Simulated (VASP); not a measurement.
# HfZr3Te8 (C2/m) in VASP: single point with PBE

Aim: the single point of HfZr3Te8 with PBE.

Program: VASP 6.6.1. These are calculated values, not measurements. Logs are shortened: lines on timing, memory, paths and dates and some standing lists are left out, and cuts for length are marked.

**1. The cell of the first run**

Symmetry: C2/m, No. 12, monoclinic system. The conventional cell has a = 13.755 Å, b = 7.942 Å, c = 9.876 Å, α = 90.00°, β = 134.12°, γ = 90.00°. Zr (site symmetry 2/m) has 6 Te at 2.92 Å within 3.8 Å. Zr (site symmetry -1) has 6 Te at 2.92 Å within 3.8 Å. Hf (site symmetry 2/m) has 6 Te at 2.90 Å within 3.8 Å. Te (site symmetry m) has 3 Zr at 2.92 Å within 3.8 Å. Within 3.8 Å of Te (site symmetry m) lie 1 Hf at 2.90 Å and 2 Zr at 2.92 Å. Te (site symmetry 1) has 1 Hf at 2.90 Å and 2 Zr at 2.92 Å within 3.8 Å.

**2. Single point, PBE**

Input file INCAR:

```
PREC = Accurate ; ENCUT = 520
EDIFF = 1E-6 ; ISMEAR = 0
SIGMA = 0.2 ; LREAL = False
LASPH = True ; NELM = 100
ALGO = Normal ; ISIF = 2
LWAVE = False ; LCHARG = False
GGA = PE ; NBANDS = 59
```

Input file KPOINTS:

```
Automatic mesh
0
Gamma
  4 4 4
```

Input file POSCAR:

```
HfZr3Te8
1.0
   -6.8776626000     -3.9709572000      0.0000000000
    6.8776626000     -3.9709572000      0.0000000000
    0.0024445000      3.9709572000      7.0895704000
Zr Hf Te
3 1 8
Direct
    0.5000000000      0.5000000000      0.0000000000
    0.0000000000      0.5000000000      0.0000000000
    0.5000000000      1.0000000000      0.0000000000
    0.0000000000      0.0000000000      0.0000000000
    0.5395650000      0.2063010000      0.7458660000
    0.0390980000      0.7079700000      0.7470680000
    0.5422700000      0.7079800000      0.7470580000
    0.0390780000      0.2047880000      0.7470580000
    0.4577300000      0.2920200000      0.2529420000
    0.9609220000      0.7952120000      0.2529420000
    0.4604350000      0.7936990000      0.2541340000
    0.9609020000      0.2920300000      0.2529320000
```

Potentials or basis: VASP PAW PBE potentials, release 64 (Zr_sv, Hf_pv, Te).

The run is started by

```
$ cat potpaw_PBE.64/Zr_sv/POTCAR potpaw_PBE.64/Hf_pv/POTCAR potpaw_PBE.64/Te/POTCAR > POTCAR
$ mpirun -np 1 vasp_std > vasp.out
```

OUTCAR:

```text
PREC = Accurate
   ENCUT = 520
   EDIFF = 1E-6
   ISMEAR = 0
   LREAL = False
   LASPH = True
   NELM = 100
   ISIF = 2
   GGA = PE

 ion  position               nearest neighbor table
   1  0.500  0.500  0.000-   5 2.92  11 2.92   9 2.92   7 2.92  10 2.92   8 2.92
   2  0.000  0.500  0.000-   5 2.92  11 2.92  10 2.92   8 2.92   6 2.92  12 2.92
   3  0.500  0.000  0.000-   5 2.92  11 2.92   9 2.92   7 2.92   6 2.92  12 2.92
   4  0.000  0.000  0.000-   6 2.90  12 2.90   8 2.90   9 2.90  10 2.90   7 2.90
   5  0.540  0.206  0.746-   2 2.92   3 2.92   1 2.92
   6  0.039  0.708  0.747-   4 2.90   3 2.92   2 2.92
   7  0.542  0.708  0.747-   4 2.90   3 2.92   1 2.92
   8  0.039  0.205  0.747-   4 2.90   2 2.92   1 2.92
   9  0.458  0.292  0.253-   4 2.90   3 2.92   1 2.92
  10  0.961  0.795  0.253-   4 2.90   2 2.92   1 2.92
  11  0.460  0.794  0.254-   2 2.92   3 2.92   1 2.92
  12  0.961  0.292  0.253-   4 2.90   3 2.92   2 2.92

  LATTYP: Found a base centered monoclinic cell.
 ALAT       =    13.7553252000
 B/A-ratio  =     0.5773701664
 C/A-ratio  =     0.7179590227
 COS(beta)  =    -0.6961710504

  Lattice vectors:

 A1 = (   6.8776626000,  -3.9709572000,   0.0000000000)
 A2 = (   6.8776626000,   3.9709572000,   0.0000000000)
 A3 = (  -6.8752181000,   0.0000000000,   7.0895704000)

Analysis of symmetry for initial positions (statically):
=====================================================================
 Subroutine PRICEL returns:
 Original cell was already a primitive cell.

 Routine SETGRP: Setting up the symmetry group for a
 base centered monoclinic supercell.

 Subroutine GETGRP returns: Found  4 space group operations
 (whereof  4 operations were pure point group operations)
 out of a pool of  4 trial point group operations.

The static configuration has the point symmetry C_2h.

Analysis of symmetry for dynamics (positions and initial velocities):
=====================================================================
 Subroutine PRICEL returns:
 Original cell was already a primitive cell.

 Routine SETGRP: Setting up the symmetry group for a
 base centered monoclinic supercell.

 Subroutine GETGRP returns: Found  4 space group operations
 (whereof  4 operations were pure point group operations)
 out of a pool of  4 trial point group operations.

The dynamic configuration has the point symmetry C_2h.

 Subroutine INISYM returns: Found  4 space group operations
 (whereof  4 operations are pure point group operations),
 and found     1 'primitive' translations

----------------------------------------------------------------------------------------

                                     Primitive cell

  volume of cell :     387.2452

  direct lattice vectors                    reciprocal lattice vectors
    -6.877662600 -3.970957200  0.000000000    -0.072699117 -0.125914225  0.070551202
     6.877662600 -3.970957200  0.000000000     0.072699117 -0.125914225  0.070501068
     0.002444500  3.970957200  7.089570400     0.000000000  0.000000000  0.141052270

  length of vectors
     7.941709131  7.941709131  8.125916288     0.161607629  0.161585750  0.141052270

  position of ions in fractional coordinates (direct lattice)
     0.500000000  0.500000000  0.000000000
     0.000000000  0.500000000  0.000000000
     0.500000000  0.000000000  0.000000000
     0.000000000  0.000000000  0.000000000
     0.539565000  0.206301000  0.745866000
     0.039098000  0.707970000  0.747068000
     0.542270000  0.707980000  0.747058000
     0.039078000  0.204788000  0.747058000
     0.457730000  0.292020000  0.252942000
     0.960922000  0.795212000  0.252942000
     0.460435000  0.793699000  0.254134000
     0.960902000  0.292030000  0.252932000

  ion indices of the primitive-cell ions
   primitive index   ion index
                 1           1
                 2           2
                 3           3
                 4           4
                 5           5
                 6           6
                 7           7
                 8           8
                 9           9
                10          10
                11          11
                12          12

----------------------------------------------------------------------------------------

 KPOINTS: Automatic mesh

Automatic generation of k-mesh.
 Grid dimensions read from file:
 generate k-points for:    4    4    4

 Generating k-lattice:

  Cartesian coordinates                     Fractional coordinates (reciprocal lattice)
    -0.018174779 -0.031478556  0.017637800     0.250000000  0.000000000 -0.000000000
     0.018174779 -0.031478556  0.017625267     0.000000000  0.250000000  0.000000000
     0.000000000  0.000000000  0.035263068     0.000000000  0.000000000  0.250000000

  Length of vectors
     0.040401907  0.040396437  0.035263068

  Shift w.r.t. Gamma in fractional coordinates (k-lattice)
     0.000000000  0.000000000  0.000000000

 Subroutine IBZKPT returns following result:
 ===========================================

 Found     24 irreducible k-points:

 Following reciprocal coordinates:
            Coordinates               Weight
  0.000000  0.000000  0.000000      1.000000
  0.250000  0.000000 -0.000000      4.000000
  0.500000  0.000000 -0.000000      2.000000
  0.000000  0.250000 -0.000000      4.000000
  0.250000  0.250000 -0.000000      4.000000
  0.500000  0.250000  0.000000      4.000000
[... 16 lines left out ...]
 -0.250000  0.250000  0.500000      2.000000
  0.500000  0.500000  0.500000      1.000000
   k-points           NKPTS =     24   k-points in BZ     NKDIM =     24   number of bands    NBANDS=     59
   number of dos      NEDOS =    301   number of ions     NIONS =     12
   total plane-waves  NPLWV = 216000
   dimension x,y,z NGX =    60 NGY =   60 NGZ =   60
   dimension x,y,z NGXF=   120 NGYF=  120 NGZF=  120
   ions per type =               3   1   8
   NGX,Y,Z   is equivalent  to a cutoff of  12.56, 12.56, 12.28 a.u.
   NGXF,Y,Z  is equivalent  to a cutoff of  25.12, 25.12, 24.55 a.u.
 SYSTEM =  unknown system
   PREC   = accura    normal or accurate (medium, high low for compatibility)
   ISTART =      0    job   : 0-new  1-cont  2-samecut
   ICHARG =      2    charge: 1-file 2-atom 10-const
   ISPIN  =      1    spin polarized calculation?
   LNONCOLLINEAR =      F non collinear calculations
   LSORBIT =      F    spin-orbit coupling
   LASPH  =      T    aspherical Exc in radial PAW
   ENCUT  =  520.0 eV  38.22 Ry    6.18 a.u.  14.77 14.77 15.11*2*pi/ulx,y,z
   NELM   =    100;   NELMIN=  2; NELMDL= -5     # of ELM steps
   EDIFF  = 0.1E-05   stopping-criterion for ELM
   LREAL  =      F    real-space projection
[... 7 lines left out ...]
   TEBEG  =    0.0;   TEEND  =   0.0 temperature during run
   PSTRESS=    0.0 pullay stress
   NELECT =      94.0000    total number of electrons
   NUPDOWN=      -1.0000    fix difference up-down
   EMIN   =  10.00;   EMAX   =-10.00  energy-range for DOS
   EFERMI =   0.00;   METHOD = LEGACY
   ISMEAR =     0;   SIGMA  =   0.20  broadening in eV -4-tet -1-fermi 0-gaus
   EFERMI_NEDOS =   21; number of points for ismear=-14 and -15
   IALGO  =     38    algorithm
   IMIX   =      4    mixing-type and parameters
     AMIX     =   0.40;   BMIX     =  1.00
     AMIX_MAG =   1.60;   BMIX_MAG =  1.00
  volume/ion in A,a.u.               =      32.27       217.77
  Fermi-wavevector in a.u.,A,eV,Ry     =   1.021227  1.929838 14.189567  1.042904
  Thomas-Fermi vector in A             =   2.154840
   LORBIT       =      0    0 simple, 1 ext, 2 COOP (PROOUT), +10 PAW based schemes
   GGA     = PE    functional components
   LHFCALC =     F    Hartree Fock is set to
   AEXX    =    0.0000 exact exchange contribution
   IVDW    =     0    specifies the selected vdW correction
   LEPSILON=     F    determine dielectric tensor
   LRPA    =     F    only Hartree local field effects (RPA)
 non-spin polarized calculation
 Gauss-broadening in eV      SIGMA  =   0.20
  energy-cutoff  :      520.00
  volume of cell :      387.25
 maximum number of plane-waves:     10473
   NGX = 29   NGY = 29   NGZ = 31

 number of electron      93.9999999 magnetization

 Free energy of the ion-electron system (eV)
  ---------------------------------------------------
  ext. energy  EPLUGINS =         0.00000000
  ---------------------------------------------------
  free energy    TOTEN  =       -71.16324927 eV

  energy without entropy =      -71.09548700  energy(sigma->0) =      -71.12936814

 E-fermi :   5.4450     XC(G=0):  -9.1987

 val. band max:        5.4305717395   @ k =   0.2500   0.0000  -0.0000
 cond. band min:       5.4607330423   @ k =   0.0000   0.0000   0.2500
 fundamental gap:      0.0301613028
 Fermi energy:         5.4449907390

 k-point     1 :       0.0000    0.0000    0.0000
  band No.  band energies     occupation
      1     -44.1583      2.00000
      2     -44.1541      2.00000
      3     -44.1531      2.00000
      4     -26.0402      2.00000
      5     -26.0399      2.00000
      6     -25.9934      2.00000
[... 51 lines left out ...]
     58       7.9933      0.00000
     59       7.9979      0.00000

 k-point     2 :       0.2500    0.0000   -0.0000
  band No.  band energies     occupation
      1     -44.1577      2.00000
      2     -44.1546      2.00000
      3     -44.1532      2.00000
      4     -26.0401      2.00000
      5     -26.0398      2.00000
      6     -25.9934      2.00000
[... 1353 lines left out ...]
     58       7.8396      0.00000
     59       7.9283      0.00000

 k-point    24 :       0.5000    0.5000    0.5000
  band No.  band energies     occupation
      1     -44.1571      2.00000
      2     -44.1543      2.00000
      3     -44.1541      2.00000
      4     -26.0400      2.00000
      5     -26.0398      2.00000
      6     -25.9934      2.00000
[... 51 lines left out ...]
     58       7.7735      0.00000
     59       7.8691      0.00000

------------------------ aborting loop because EDIFF is reached ----------------------------------------

  FORCE on cell =-STRESS in cart. coord.  units (eV):
  Direction    XX          YY          ZZ          XY          YZ          ZX
  --------------------------------------------------------------------------------------
  -------------------------------------------------------------------------------------
  Total       -0.0583131     -0.0447836     -0.0828555      0.0000000      0.0000000      0.0032995
  in kB       -0.2412629     -0.1852863     -0.3428040      0.0000000      0.0000000      0.0136511
  external PRESSURE =      -0.2564511 kB  Pullay stress =       0.0000000 kB

 VOLUME and BASIS-vectors are now :
 -----------------------------------------------------------------------------
  energy-cutoff  :      520.00
  volume of cell :      387.25
      direct lattice vectors                 reciprocal lattice vectors
    -6.877662600 -3.970957200  0.000000000    -0.072699117 -0.125914225  0.070551202
     6.877662600 -3.970957200  0.000000000     0.072699117 -0.125914225  0.070501068
     0.002444500  3.970957200  7.089570400     0.000000000  0.000000000  0.141052270

 POSITION                                       TOTAL-FORCE (eV/Angst)
 -----------------------------------------------------------------------------------
      0.00000     -3.97096      0.00000        -0.000000     -0.000000      0.000000
      3.43883     -1.98548      0.00000        -0.000000     -0.000000      0.000000
     -3.43883     -1.98548      0.00000        -0.000000     -0.000000      0.000000
      0.00000      0.00000      0.00000        -0.000000     -0.000000      0.000000
     -2.29025     -0.00000      5.28787        -0.000041     -0.000000     -0.008184
      4.60210     -0.00000      5.29639         0.016369     -0.000000      0.002378
      1.14152     -1.99815      5.29632        -0.008223     -0.014158      0.002699
      1.14152      1.99815      5.29632        -0.008223      0.014158      0.002699
     -1.13908     -1.97280      1.79325         0.008223      0.014158     -0.002699
     -1.13908     -5.96911      1.79325         0.008223     -0.014158     -0.002699
      2.29270     -3.97096      1.80170         0.000041     -0.000000      0.008184
     -4.59966     -3.97096      1.79318        -0.016369     -0.000000     -0.002378
 -----------------------------------------------------------------------------------
    total drift:                               -0.000000      0.000000     -0.000000

  FREE ENERGIE OF THE ION-ELECTRON SYSTEM (eV)
  ---------------------------------------------------
  free  energy   TOTEN  =       -71.1632492688 eV

  energy  without entropy=      -71.0954870013  energy(sigma->0) =      -71.12936814
```

Run time: 11 min. Hardware: 1 thread of Intel Xeon 6455B, shared host; peak memory 0.77 GiB.

Results:

```yaml
Free_energy: -71.1632 eV
Pressure: 0.0 GPa
Largest_force: 0.017 eV/Å
Band_gap_on_the_k_mesh: zero (band 47 reaches 5.55 eV, above the bottom of band 48 at 5.43 eV)
```

Forces on the atoms (eV/Å):
```
Zr   0.000  0.000  0.000
Zr   0.000  0.000  0.000
Zr   0.000  0.000  0.000
Hf   0.000  0.000  0.000
Te   0.000  0.000 -0.008
Te   0.016  0.000  0.002
Te  -0.008 -0.014  0.003
Te  -0.008  0.014  0.003
Te   0.008  0.014 -0.003
Te   0.008 -0.014 -0.003
Te   0.000  0.000  0.008
Te  -0.016  0.000 -0.002
```

Caveat: spin-orbit coupling is left out, which moves the levels of the heavy elements; this functional lacks dispersion, which binds the layers, so the pressure and a relaxed spacing across them are unreliable.
